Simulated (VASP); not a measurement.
# PtSe2 in VASP: single point with PBE+D3(BJ)

Aim: the single point of PtSe2 with PBE+D3(BJ).

All numbers are computed with VASP 6.6.1; they aren't measurements. Logs are shortened: lines on timing, memory, paths and dates and some standing lists are left out, and cuts for length are marked.

## Step 1: The cell of the first run

The cell holds a sheet with vacuum, 3 atoms: a = 3.707 Å, b = 3.707 Å, c = 29.040 Å, α = 90.00°, β = 90.00°, γ = 120.00°.

## Step 2: Single point, PBE+D3(BJ)

Input file INCAR:

```
SYSTEM = PtSe2
ALGO     = Normal         ! electronic algorithm
DIPOL    = 0.5 0.5 0.286
EDIFF    = 1E-6           ! SCF threshold, eV
ENCUT    = 400            ! plane-wave cutoff, eV
GGA      = PE             ! functional
GGA_COMPAT= .FALSE.      
IDIPOL   = 3            
ISIF     = 2              ! what is computed and relaxed
ISMEAR   = 0              ! smearing method
IVDW     = 12             ! dispersion correction
LASPH    = .TRUE.         ! aspherical terms in the spheres
LCHARG   = .FALSE.        ! write CHGCAR
LDIPOL   = .TRUE.       
LREAL    = .FALSE.        ! projectors in reciprocal space
LWAVE    = .FALSE.        ! write WAVECAR
NBANDS   = 18             ! bands
NELM     = 120            ! most SCF steps
NELMDL   = -8           
PREC     = Accurate       ! precision mode
SIGMA    = 0.03           ! smearing width, eV
```

Input file KPOINTS:

```
k-points
0
G
  12 12 1
  0 0 0
```

Input file POSCAR:

```
PtSe2
1.0
    3.7069206406      0.0000000000      0.0000000000
   -1.8534603203      3.2102874446      0.0000000000
    0.0000000000      0.0000000000     29.0400000030
Se Pt
2 1
Direct
    0.3333333333      0.6666666667      0.2405458512
    0.6666666667      0.3333333333      0.3317681983
    0.0000000000      0.0000000000      0.2861570248
```

Potentials or basis: VASP PAW PBE potentials, release 64 (Se, Pt).

On the command line:

```
$ cat potpaw_PBE.64/Se/POTCAR potpaw_PBE.64/Pt/POTCAR > POTCAR
$ mpirun -np 1 vasp_std > vasp.out
```

OUTCAR:

```text
SYSTEM = PtSe2
   EDIFF = 1E-6
   ENCUT = 400
   GGA = PE
   ISIF = 2
   ISMEAR = 0
   IVDW = 12
   LASPH = .TRUE.
   LREAL = .FALSE.
   NELM = 120
   NELMDL = -8
   PREC = Accurate
 IVDW          = 12

 ion  position               nearest neighbor table
   1  0.333  0.667  0.241-   3 2.52   3 2.52   3 2.52
   2  0.667  0.333  0.332-   3 2.52   3 2.52   3 2.52
   3  0.000  0.000  0.286-   2 2.52   2 2.52   2 2.52   1 2.52   1 2.52   1 2.52

  LATTYP: Found a hexagonal cell.
 ALAT       =     3.7069206406
 C/A-ratio  =     7.8339956040

  Lattice vectors:

 A1 = (   3.7069206406,   0.0000000000,   0.0000000000)
 A2 = (  -1.8534603203,   3.2102874446,   0.0000000000)
 A3 = (   0.0000000000,   0.0000000000,  29.0400000030)

Analysis of symmetry for initial positions (statically):
=====================================================================
 Subroutine PRICEL returns:
 Original cell was already a primitive cell.

 Routine SETGRP: Setting up the symmetry group for a
 hexagonal supercell.

 Subroutine GETGRP returns: Found 12 space group operations
 (whereof  6 operations were pure point group operations)
 out of a pool of 24 trial point group operations.

The static configuration has the point symmetry C_3v.
 The point group associated with its full space group is D_3d.

Analysis of symmetry for dynamics (positions and initial velocities):
=====================================================================
 Subroutine PRICEL returns:
 Original cell was already a primitive cell.

 Routine SETGRP: Setting up the symmetry group for a
 hexagonal supercell.

 Subroutine GETGRP returns: Found 12 space group operations
 (whereof  6 operations were pure point group operations)
 out of a pool of 24 trial point group operations.

The dynamic configuration has the point symmetry C_3v.
 The point group associated with its full space group is D_3d.

 Subroutine INISYM returns: Found 12 space group operations
 (whereof  6 operations are pure point group operations),
 and found     1 'primitive' translations

----------------------------------------------------------------------------------------

                                     Primitive cell

  volume of cell :     345.5842

  direct lattice vectors                    reciprocal lattice vectors
     3.706920641  0.000000000  0.000000000     0.269765689  0.155749293  0.000000000
    -1.853460320  3.210287445  0.000000000     0.000000000  0.311498586  0.000000000
     0.000000000  0.000000000 29.040000003     0.000000000  0.000000000  0.034435262

  length of vectors
     3.706920641  3.706920641 29.040000003     0.311498586  0.311498586  0.034435262

  position of ions in fractional coordinates (direct lattice)
     0.333333333  0.666666667  0.240545851
     0.666666667  0.333333333  0.331768198
     0.000000000  0.000000000  0.286157025

  ion indices of the primitive-cell ions
   primitive index   ion index
                 1           1
                 2           2
                 3           3

----------------------------------------------------------------------------------------

 KPOINTS: k-points

Automatic generation of k-mesh.
 Grid dimensions read from file:
 generate k-points for:   12   12    1

 Generating k-lattice:

  Cartesian coordinates                     Fractional coordinates (reciprocal lattice)
     0.022480474  0.012979108  0.000000000     0.083333333  0.000000000  0.000000000
     0.000000000  0.025958216  0.000000000     0.000000000  0.083333333  0.000000000
     0.000000000  0.000000000  0.034435262     0.000000000  0.000000000  1.000000000

  Length of vectors
     0.025958216  0.025958216  0.034435262

  Shift w.r.t. Gamma in fractional coordinates (k-lattice)
     0.000000000  0.000000000  0.000000000

 Subroutine IBZKPT returns following result:
 ===========================================

 Found     19 irreducible k-points:

 Following reciprocal coordinates:
            Coordinates               Weight
  0.000000  0.000000  0.000000      1.000000
  0.083333  0.000000  0.000000      6.000000
  0.166667  0.000000  0.000000      6.000000
  0.250000  0.000000  0.000000      6.000000
  0.333333 -0.000000  0.000000      6.000000
  0.416667 -0.000000  0.000000      6.000000
[... 11 lines left out ...]
  0.333333  0.250000  0.000000     12.000000
  0.333333  0.333333  0.000000      2.000000
   k-points           NKPTS =     19   k-points in BZ     NKDIM =     19   number of bands    NBANDS=     18
   number of dos      NEDOS =    301   number of ions     NIONS =      3
   total plane-waves  NPLWV = 110592
   dimension x,y,z NGX =    24 NGY =   24 NGZ =  192
   dimension x,y,z NGXF=    48 NGYF=   48 NGZF=  384
   ions per type =               2   1
   NGX,Y,Z   is equivalent  to a cutoff of  10.76, 10.76, 10.99 a.u.
   NGXF,Y,Z  is equivalent  to a cutoff of  21.53, 21.53, 21.98 a.u.
 SYSTEM =  PtSe2
   PREC   = accura    normal or accurate (medium, high low for compatibility)
   ISTART =      0    job   : 0-new  1-cont  2-samecut
   ICHARG =      2    charge: 1-file 2-atom 10-const
   ISPIN  =      1    spin polarized calculation?
   LNONCOLLINEAR =      F non collinear calculations
   LSORBIT =      F    spin-orbit coupling
   LASPH  =      T    aspherical Exc in radial PAW
   ENCUT  =  400.0 eV  29.40 Ry    5.42 a.u.   6.05  6.05 47.36*2*pi/ulx,y,z
   NELM   =    120;   NELMIN=  2; NELMDL= -8     # of ELM steps
   EDIFF  = 0.1E-05   stopping-criterion for ELM
   LREAL  =      F    real-space projection
   EDIFFG = 0.1E-04   stopping-criterion for IOM
   NSW    =      0    number of steps for IOM
   IBRION =     -1    ionic relax: 0-MD 1-quasi-New 2-CG
   NFREE  =      0    steps in history (QN), initial steepest desc. (CG)
   ISIF   =      2    stress and relaxation
   ISYM   =      2    0-nonsym 1-usesym 2-fastsym
   POTIM  = 0.5000    time-step for ionic-motion
   TEBEG  =    0.0;   TEEND  =   0.0 temperature during run
   PSTRESS=    0.0 pullay stress
   NELECT =      22.0000    total number of electrons
   NUPDOWN=      -1.0000    fix difference up-down
   EMIN   =  10.00;   EMAX   =-10.00  energy-range for DOS
   EFERMI =   0.00;   METHOD = LEGACY
   ISMEAR =     0;   SIGMA  =   0.03  broadening in eV -4-tet -1-fermi 0-gaus
   EFERMI_NEDOS =   21; number of points for ismear=-14 and -15
   IALGO  =     38    algorithm
   IMIX   =      4    mixing-type and parameters
     AMIX     =   0.40;   BMIX     =  1.00
     AMIX_MAG =   1.60;   BMIX_MAG =  1.00
  volume/ion in A,a.u.               =     115.19       777.37
  Fermi-wavevector in a.u.,A,eV,Ry     =   0.653679  1.235274  5.813716  0.427296
  Thomas-Fermi vector in A             =   1.723995
   LORBIT       =      0    0 simple, 1 ext, 2 COOP (PROOUT), +10 PAW based schemes
   GGA     = PE    functional components
   LHFCALC =     F    Hartree Fock is set to
   AEXX    =    0.0000 exact exchange contribution
   IVDW    =    12    specifies the selected vdW correction
   LEPSILON=     F    determine dielectric tensor
   LRPA    =     F    only Hartree local field effects (RPA)
 non-spin polarized calculation
 Gauss-broadening in eV      SIGMA  =   0.03
  energy-cutoff  :      400.00
  volume of cell :      345.58
 maximum number of plane-waves:      6378
   NGX = 13   NGY = 13   NGZ = 95

 dipolmoment           0.000000      0.000000     -0.000001 electrons x Angstroem

 number of electron      21.9999999 magnetization

 dipolmoment           0.000000      0.000000      0.000006 electrons x Angstroem

 Free energy of the ion-electron system (eV)
  ---------------------------------------------------
  ext. energy  EPLUGINS =         0.00000000
  ---------------------------------------------------
  free energy    TOTEN  =       -14.28729790 eV

  energy without entropy =      -14.28729790  energy(sigma->0) =      -14.28729790

 E-fermi :  -3.5432     XC(G=0):  -2.3521

 val. band max:       -3.6973602453   @ k =   0.0833   0.0000   0.0000
 cond. band min:      -2.3288468662   @ k =   0.2500   0.0000   0.0000
 fundamental gap:      1.3685133790
 Fermi energy:        -3.5431581162

 k-point     1 :       0.0000    0.0000    0.0000
  band No.  band energies     occupation
      1     -17.7460      2.00000
      2     -15.9813      2.00000
      3      -8.8525      2.00000
      4      -8.7943      2.00000
      5      -8.7943      2.00000
      6      -6.5809      2.00000
[... 10 lines left out ...]
     17       1.9436      0.00000
     18       2.4069      0.00000

 k-point     2 :       0.0833    0.0000    0.0000
  band No.  band energies     occupation
      1     -17.6709      2.00000
      2     -15.9847      2.00000
      3      -8.8138      2.00000
      4      -8.7740      2.00000
      5      -8.7494      2.00000
      6      -6.6854      2.00000
[... 10 lines left out ...]
     17       2.2970      0.00000
     18       2.5418      0.00000

 k-point     3 :       0.1667    0.0000    0.0000
  band No.  band energies     occupation
      1     -17.4551      2.00000
      2     -15.9951      2.00000
      3      -8.8367      2.00000
      4      -8.6311      2.00000
      5      -8.5597      2.00000
      6      -7.0695      2.00000
[... 10 lines left out ...]
     17       2.6194      0.00000
     18       2.7273      0.00000

 k-point     4 :       0.2500    0.0000    0.0000
  band No.  band energies     occupation
      1     -17.1298      2.00000
      2     -16.0128      2.00000
      3      -8.8419      2.00000
      4      -8.4910      2.00000
      5      -8.3131      2.00000
      6      -7.6429      2.00000
[... 270 lines left out ...]
      4      -8.5540      2.00000
      5      -8.1215      2.00000
      6      -7.4404      2.00000
[... 10 lines left out ...]
     17       4.7284      0.00000
     18       4.7934      0.00000

 k-point    18 :       0.3333    0.2500    0.0000
  band No.  band energies     occupation
      1     -16.1485      2.00000
      2     -16.0769      2.00000
      3      -9.2270      2.00000
      4      -8.5885      2.00000
      5      -8.2127      2.00000
      6      -7.2827      2.00000
[... 10 lines left out ...]
     17       4.9443      0.00000
     18       5.3809      0.00000

 k-point    19 :       0.3333    0.3333    0.0000
  band No.  band energies     occupation
      1     -16.0818      2.00000
      2     -16.0817      2.00000
      3      -8.9849      2.00000
      4      -8.6093      2.00000
      5      -8.6093      2.00000
      6      -7.1772      2.00000
[... 10 lines left out ...]
     17       5.0751      0.00000
     18       5.3093      0.00000

------------------------ aborting loop because EDIFF is reached ----------------------------------------

 vacuum level on the upper side and lower side of the slab       (xc-potential included)        -0.006        -0.007

 Edisp (eV)   -0.89590

 E8    (eV) :    -0.4116

  FORCE on cell =-STRESS in cart. coord.  units (eV):
  Direction    XX          YY          ZZ          XY          YZ          ZX
  --------------------------------------------------------------------------------------
  -------------------------------------------------------------------------------------
  Total      -0.03313    -0.03313    -0.02894     0.00000     0.00000    -0.00000
  in kB      -0.15361    -0.15361    -0.13418     0.00000     0.00000    -0.00000
  external pressure =       -0.15 kB  Pullay stress =        0.00 kB

 VOLUME and BASIS-vectors are now :
 -----------------------------------------------------------------------------
  energy-cutoff  :      400.00
  volume of cell :      345.58
      direct lattice vectors                 reciprocal lattice vectors
     3.706920641  0.000000000  0.000000000     0.269765689  0.155749293  0.000000000
    -1.853460320  3.210287445  0.000000000     0.000000000  0.311498586  0.000000000
     0.000000000  0.000000000 29.040000003     0.000000000  0.000000000  0.034435262

 POSITION                                       TOTAL-FORCE (eV/Angst)
 -----------------------------------------------------------------------------------
     -0.00000      2.14019      6.98545         0.000000      0.000000     -0.000131
      1.85346      1.07010      9.63455        -0.000000      0.000000      0.000131
      0.00000      0.00000      8.31000         0.000000      0.000000     -0.000000
 -----------------------------------------------------------------------------------
    total drift:                               -0.000000     -0.000000      0.000039

  FREE ENERGIE OF THE ION-ELECTRON SYSTEM (eV)
  ---------------------------------------------------
  free  energy   TOTEN  =       -15.1831945006 eV

  energy  without entropy=      -15.1831945006  energy(sigma->0) =      -15.18319450

 vacuum level on the upper side and lower side of the slab         1.947         1.947
```

Wall time 2.8 min (1 thread of Intel Xeon (Emerald Rapids), shared host); peak memory 0.34 GiB.

What came out:

```yaml
Free_energy: -15.1832 eV
Band_gap_on_the_k_mesh: 1.37 eV (least direct gap 1.66 eV)
Dispersion_energy_per_atom: -0.299 eV
```

Caveat: spin-orbit coupling is left out, which moves the levels of the heavy elements.
